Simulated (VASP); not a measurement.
# MgO (I4/mmm) in VASP: single point with r2SCAN

Aim: the single point of MgO with r2SCAN.

All numbers are computed with VASP 6.6.1; they aren't measurements. Logs are shortened: lines on timing, memory, paths and dates and some standing lists are left out, and cuts for length are marked.

## (1) The cell of the first run

Symmetry: I4/mmm, No. 139, tetragonal system. Conventional cell: a = 2.973 Å, b = 2.973 Å, c = 4.393 Å, α = 90.00°, β = 90.00°, γ = 90.00°. Mg (site symmetry 4/mmm) has 6 O at 2.10 to 2.20 Å within 2.8 Å. O (site symmetry 4/mmm) has 6 Mg at 2.10 to 2.20 Å within 2.8 Å.

## (2) Single point, r2SCAN (strain +0.0450 x Voigt [0, 0, 1, 0, 0, 0])

The input, POSCAR:

```
MgO
1.0
    0.0000000000      2.1021086852      2.1967035760
    2.1021086852      0.0000000000      2.1967035760
    2.1021086852      2.1021086852      0.0000000000
Mg O
1 1
Direct
    0.0000000000      0.0000000000      0.0000000000
    0.5000000000      0.5000000000      0.5000000000
```

The input, INCAR.step1:

```
ALGO = Normal
EDIFF = 1E-5
ENCUT = 920
GGA = PE
GGA_COMPAT = F
ISMEAR = 0
LASPH = T
LCHARG = F
LREAL = F
LWAVE = T
NBANDS = 15
NELM = 120
PREC = Accurate
SIGMA = 0.05
```

The input, INCAR.step2:

```
ALGO = Normal
EDIFF = 1E-6
ENCUT = 920
GGA_COMPAT = F
ISIF = 2
ISMEAR = 0
ISTART = 1
LASPH = T
LCHARG = F
LMIXTAU = T
LREAL = F
LWAVE = F
METAGGA = R2SCAN
NBANDS = 15
NELM = 120
PREC = Accurate
SIGMA = 0.05
```

The input, KPOINTS:

```
k-points
0
Gamma
  10 10 10
```

Potentials or basis: VASP PAW PBE potentials, release 64 (Mg_sv, O).

Started as:

```bash
cat potpaw_PBE.64/Mg_sv/POTCAR potpaw_PBE.64/O/POTCAR > POTCAR
cp INCAR.step1 INCAR
mpirun -np 1 vasp_std > vasp.out
cp INCAR.step2 INCAR
mpirun -np 1 vasp_std > vasp.out
```

OUTCAR:

```text
EDIFF = 1E-6
   ENCUT = 920
   ISIF = 2
   ISMEAR = 0
   ISTART = 1
   LASPH = T
   LREAL = F
   METAGGA = R2SCAN
   NELM = 120
   PREC = Accurate

 ion  position               nearest neighbor table
   1  0.000  0.000  0.000-   2 2.10   2 2.10   2 2.10   2 2.10
   2  0.500  0.500  0.500-   1 2.10   1 2.10   1 2.10   1 2.10

  LATTYP: Found a body centered tetragonal cell.
 ALAT       =     2.9728306122
 C/A-ratio  =     1.4778531727

  Lattice vectors:

 A1 = (  -2.1021086852,   0.0000000000,   2.1967035760)
 A2 = (   2.1021086852,   0.0000000000,   2.1967035760)
 A3 = (   0.0000000000,   2.1021086852,  -2.1967035760)

Analysis of symmetry for initial positions (statically):
=====================================================================
 Subroutine PRICEL returns:
 Original cell was already a primitive cell.

 Routine SETGRP: Setting up the symmetry group for a
 body centered tetragonal supercell.

 Subroutine GETGRP returns: Found 16 space group operations
 (whereof 16 operations were pure point group operations)
 out of a pool of 16 trial point group operations.

The static configuration has the point symmetry D_4h.

Analysis of symmetry for dynamics (positions and initial velocities):
=====================================================================
 Subroutine PRICEL returns:
 Original cell was already a primitive cell.

 Routine SETGRP: Setting up the symmetry group for a
 body centered tetragonal supercell.

 Subroutine GETGRP returns: Found 16 space group operations
 (whereof 16 operations were pure point group operations)
 out of a pool of 16 trial point group operations.

The dynamic configuration has the point symmetry D_4h.

 Subroutine INISYM returns: Found 16 space group operations
 (whereof 16 operations are pure point group operations),
 and found     1 'primitive' translations

----------------------------------------------------------------------------------------

                                     Primitive cell

  volume of cell :      19.4139

  direct lattice vectors                    reciprocal lattice vectors
     0.000000000  2.102108685  2.196703576    -0.237856398  0.237856398  0.227613778
     2.102108685  0.000000000  2.196703576     0.237856398 -0.237856398  0.227613778
     2.102108685  2.102108685  0.000000000     0.237856398  0.237856398 -0.227613778

  length of vectors
     3.040455151  3.040455151  2.972830612     0.406151898  0.406151898  0.406151898

  position of ions in fractional coordinates (direct lattice)
     0.000000000  0.000000000  0.000000000
     0.500000000  0.500000000  0.500000000

  ion indices of the primitive-cell ions
   primitive index   ion index
                 1           1
                 2           2

----------------------------------------------------------------------------------------

 KPOINTS: k-points

Automatic generation of k-mesh.
 Grid dimensions read from file:
 generate k-points for:   10   10   10

 Generating k-lattice:

  Cartesian coordinates                     Fractional coordinates (reciprocal lattice)
    -0.023785640  0.023785640  0.022761378     0.100000000  0.000000000  0.000000000
     0.023785640 -0.023785640  0.022761378     0.000000000  0.100000000  0.000000000
     0.023785640  0.023785640 -0.022761378     0.000000000  0.000000000  0.100000000

  Length of vectors
     0.040615190  0.040615190  0.040615190

  Shift w.r.t. Gamma in fractional coordinates (k-lattice)
     0.000000000  0.000000000  0.000000000

 Subroutine IBZKPT returns following result:
 ===========================================

 Found    102 irreducible k-points:

 Following reciprocal coordinates:
            Coordinates               Weight
  0.000000  0.000000  0.000000      1.000000
  0.100000  0.000000  0.000000      8.000000
  0.200000  0.000000  0.000000      8.000000
  0.300000  0.000000  0.000000      8.000000
  0.400000 -0.000000  0.000000      8.000000
  0.500000  0.000000  0.000000      4.000000
[... 16 lines left out ...]
  0.300000  0.300000  0.000000      2.000000
  0.400000  0.300000  0.000000      8.000000
 [... further k-points ...]
   k-points           NKPTS =    102   k-points in BZ     NKDIM =    102   number of bands    NBANDS=     15
   number of dos      NEDOS =    301   number of ions     NIONS =      2
   total plane-waves  NPLWV =  27000
   dimension x,y,z NGX =    30 NGY =   30 NGZ =   30
   dimension x,y,z NGXF=    60 NGYF=   60 NGZF=   60
   ions per type =               1   1
   NGX,Y,Z   is equivalent  to a cutoff of  16.40, 16.40, 16.78 a.u.
   NGXF,Y,Z  is equivalent  to a cutoff of  32.81, 32.81, 33.55 a.u.
 SYSTEM =  unknown system
   PREC   = accura    normal or accurate (medium, high low for compatibility)
   ISTART =      1    job   : 0-new  1-cont  2-samecut
   ICHARG =      0    charge: 1-file 2-atom 10-const
   ISPIN  =      1    spin polarized calculation?
   LNONCOLLINEAR =      F non collinear calculations
   LSORBIT =      F    spin-orbit coupling
   LASPH  =      T    aspherical Exc in radial PAW
   ENCUT  =  920.0 eV  67.62 Ry    8.22 a.u.   7.52  7.52  7.35*2*pi/ulx,y,z
   NELM   =    120;   NELMIN=  2; NELMDL=  0     # of ELM steps
   EDIFF  = 0.1E-05   stopping-criterion for ELM
   LREAL  =      F    real-space projection
   EDIFFG = 0.1E-04   stopping-criterion for IOM
   NSW    =      0    number of steps for IOM
   IBRION =     -1    ionic relax: 0-MD 1-quasi-New 2-CG
   NFREE  =      0    steps in history (QN), initial steepest desc. (CG)
   ISIF   =      2    stress and relaxation
   ISYM   =      2    0-nonsym 1-usesym 2-fastsym
   POTIM  = 0.5000    time-step for ionic-motion
   TEBEG  =    0.0;   TEEND  =   0.0 temperature during run
   PSTRESS=    0.0 pullay stress
   NELECT =      16.0000    total number of electrons
   NUPDOWN=      -1.0000    fix difference up-down
   EMIN   =  10.00;   EMAX   =-10.00  energy-range for DOS
   EFERMI =   0.00;   METHOD = LEGACY
   ISMEAR =     0;   SIGMA  =   0.05  broadening in eV -4-tet -1-fermi 0-gaus
   EFERMI_NEDOS =   21; number of points for ismear=-14 and -15
   IALGO  =     38    algorithm
   IMIX   =      4    mixing-type and parameters
     AMIX     =   0.40;   BMIX     =  1.00
     AMIX_MAG =   1.60;   BMIX_MAG =  1.00
  volume/ion in A,a.u.               =       9.71        65.51
  Fermi-wavevector in a.u.,A,eV,Ry     =   1.534891  2.900524 32.053838  2.355891
  Thomas-Fermi vector in A             =   2.641756
   LORBIT       =      0    0 simple, 1 ext, 2 COOP (PROOUT), +10 PAW based schemes
   METAGGA = R2SCAN    functional components
   LHFCALC =     F    Hartree Fock is set to
   AEXX    =    0.0000 exact exchange contribution
   IVDW    =     0    specifies the selected vdW correction
   LEPSILON=     F    determine dielectric tensor
   LRPA    =     F    only Hartree local field effects (RPA)
 non-spin polarized calculation
 Gauss-broadening in eV      SIGMA  =   0.05
  energy-cutoff  :      920.00
  volume of cell :       19.41
 maximum number of plane-waves:      1263
   NGX = 15   NGY = 15   NGZ = 15

 number of electron      15.9999991 magnetization

 Free energy of the ion-electron system (eV)
  ---------------------------------------------------
  ext. energy  EPLUGINS =         0.00000000
  ---------------------------------------------------
  free energy    TOTEN  =       -16.12829260 eV

  energy without entropy =      -16.12829260  energy(sigma->0) =      -16.12829260

 E-fermi :   2.8080     XC(G=0): -11.8265

 val. band max:        2.2957017169   @ k =   0.0000   0.0000   0.0000
 cond. band min:       7.4936780070   @ k =   0.0000   0.0000   0.0000
 fundamental gap:      5.1979762901
 Fermi energy:         2.8079899037

 k-point     1 :       0.0000    0.0000    0.0000
  band No.  band energies     occupation
      1     -72.8672      2.00000
      2     -37.9773      2.00000
      3     -37.9464      2.00000
      4     -37.9464      2.00000
      5     -15.7617      2.00000
      6       2.2071      2.00000
      7       2.2071      2.00000
      8       2.2957      2.00000
      9       7.4937      0.00000
     10      18.5887      0.00000
     11      19.0497      0.00000
     12      19.0497      0.00000
     13      22.8931      0.00000
     14      23.9803      0.00000
     15      25.3988      0.00000

 k-point     2 :       0.1000    0.0000    0.0000
  band No.  band energies     occupation
      1     -72.8665      2.00000
      2     -37.9801      2.00000
      3     -37.9516      2.00000
      4     -37.9469      2.00000
      5     -15.6622      2.00000
      6       1.6181      2.00000
      7       2.1501      2.00000
      8       2.1963      2.00000
      9       8.1069      0.00000
     10      17.6428      0.00000
     11      18.9685      0.00000
     12      19.3005      0.00000
     13      23.3011      0.00000
     14      24.5405      0.00000
     15      24.5639      0.00000

 k-point     3 :       0.2000    0.0000    0.0000
  band No.  band energies     occupation
      1     -72.8648      2.00000
      2     -37.9904      2.00000
      3     -37.9621      2.00000
      4     -37.9480      2.00000
      5     -15.3906      2.00000
      6       0.3492      2.00000
      7       2.0048      2.00000
      8       2.0077      2.00000
      9       9.3198      0.00000
     10      16.1195      0.00000
     11      19.3476      0.00000
     12      19.8569      0.00000
     13      22.7712      0.00000
     14      23.6976      0.00000
     15      25.4873      0.00000
[... 343 lines left out ...]
 k-point    23 :       0.3000    0.3000    0.0000
  band No.  band energies     occupation
      1     -72.8619      2.00000
      2     -38.0165      2.00000
      3     -37.9599      2.00000
      4     -37.9599      2.00000
      5     -14.9188      2.00000
      6      -0.7951      2.00000
      7       1.4066      2.00000
      8       1.4066      2.00000
      9      11.6903      0.00000
     10      13.7621      0.00000
     11      17.0565      0.00000
     12      21.3190      0.00000
     13      21.3190      0.00000
     14      27.8390      0.00000
     15      29.9111      0.00000

 k-point    24 :       0.4000    0.3000    0.0000
  band No.  band energies     occupation
      1     -72.8607      2.00000
      2     -38.0239      2.00000
      3     -37.9660      2.00000
      4     -37.9620      2.00000
      5     -14.7034      2.00000
      6      -1.2139      2.00000
      7       1.0421      2.00000
      8       1.2776      2.00000
      9      12.5055      0.00000
     10      13.5040      0.00000
     11      16.2885      0.00000
     12      21.6124      0.00000
     13      21.7370      0.00000
     14      28.4705      0.00000
     15      29.5965      0.00000

 [... further k-points ...]

------------------------ aborting loop because EDIFF is reached ----------------------------------------

  FORCE on cell =-STRESS in cart. coord.  units (eV):
  Direction    XX          YY          ZZ          XY          YZ          ZX
  --------------------------------------------------------------------------------------
  -------------------------------------------------------------------------------------
  Total       -0.4020478     -0.4020478     -1.2299128      0.0000000      0.0000000      0.0000000
  in kB      -33.1800060    -33.1800060   -101.5016517      0.0000000      0.0000000      0.0000000
  external PRESSURE =     -55.9538879 kB  Pullay stress =       0.0000000 kB

 VOLUME and BASIS-vectors are now :
 -----------------------------------------------------------------------------
  energy-cutoff  :      920.00
  volume of cell :       19.41
      direct lattice vectors                 reciprocal lattice vectors
     0.000000000  2.102108685  2.196703576    -0.237856398  0.237856398  0.227613778
     2.102108685  0.000000000  2.196703576     0.237856398 -0.237856398  0.227613778
     2.102108685  2.102108685  0.000000000     0.237856398  0.237856398 -0.227613778

 POSITION                                       TOTAL-FORCE (eV/Angst)
 -----------------------------------------------------------------------------------
      0.00000      0.00000      0.00000         0.000000      0.000000      0.000000
      2.10211      2.10211      2.19670         0.000000      0.000000     -0.000000
 -----------------------------------------------------------------------------------
    total drift:                                0.000000      0.000000      0.000000

  FREE ENERGIE OF THE ION-ELECTRON SYSTEM (eV)
  ---------------------------------------------------
  free  energy   TOTEN  =       -16.1282925967 eV

  energy  without entropy=      -16.1282925967  energy(sigma->0) =      -16.12829260
```

It took 3.2 min on 1 thread of AMD EPYC 7R13 (Zen 3), shared host; peak memory 0.18 GiB.

What came out:

```yaml
Free_energy: -16.1283 eV
Pressure: -5.6 GPa
Band_gap_on_the_k_mesh: 5.20 eV
```

Caveat: the cell differs from its parent crystal (strain +0.0450 x Voigt [0, 0, 1, 0, 0, 0]); the stress differs along the axes, from -10 to -3 GPa; the PAW data sets were made with another functional, which shifts forces and pressure a little.
